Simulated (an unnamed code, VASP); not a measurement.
**Hf2S in VASP and in the unnamed code**

```
CELL_PARAMETERS angstrom
3.43634 -0.02955 0.00480
-1.74376 2.91111 -0.03245
0.01667 -0.12048 11.77420
ATOMIC_POSITIONS crystal
Hf 0.66804 0.36637 0.91610
Hf 0.30101 0.65835 0.39360
Hf 0.63618 0.32607 0.59518
Hf 0.37070 0.64916 0.10361
S 0.05917 0.07644 0.74786
S 0.01845 0.04454 0.24244
```

Change from the starting cell: kmesh displaced: [6, 6, 2] Gamma-centred.

Alike in both runs: task single point; functional PBEsol; k mesh 6 × 6 × 2; occupations gaussian, width 0.1 eV; no spin polarisation.

|  | VASP | unnamed code |
| --- | --- | --- |
| version | VASP 6.6.1 | unnamed code |
| potentials or method | VASP PAW PBE potentials, release 64 (Hf_pv, S), cutoff 520 eV | scalar-relativistic, plane waves, PAW |
| valence electrons in the cell | 52 | 116 |

```tsv
	VASP	unnamed code	unnamed code less VASP
gap on the k mesh at the Fermi level (eV)	none	none	-
pressure (GPa)	-2.4	-2.0	+0.41
traceless stress, the component that is largest in VASP (GPa)	-2.65	-2.63	+0.015
rms of the force components (eV/Å)	0.996	0.997	+0.0006
```

VASP's potentials were made for PBE, not for PBEsol. Atom by atom the forces differ by 0.008 eV/Å (rms over components). A gap of «none» marks a metal or a gap that the smearing closes. VASP's potentials hold 52 valence electrons a cell and the unnamed code's 116, so a difference there can come from the potentials and not from the codes.

The k mesh is coarse, so the values compare programs but aren't converged. Spin-orbit coupling is off throughout.

Cost of the runs:

|  | VASP | unnamed code |
| --- | --- | --- |
| wall time | not given | 31 s |
| run on | 1 core | 1 thread |
| processor | AMD EPYC 9R45 (Zen 5) | Arm Neoverse V2 |
| launch command | `mpirun -np 1 vasp_std > vasp.out` | `dft run input.yaml --threads 1 --pin off --max-ram 2560MiB --backend cpu --events-out ev --progress --plain --runs-dir out` |

Each time is that of a single run on a host shared with other jobs, which can slow it. A run may also have computed things that aren't shown. The unnamed code was a development build.
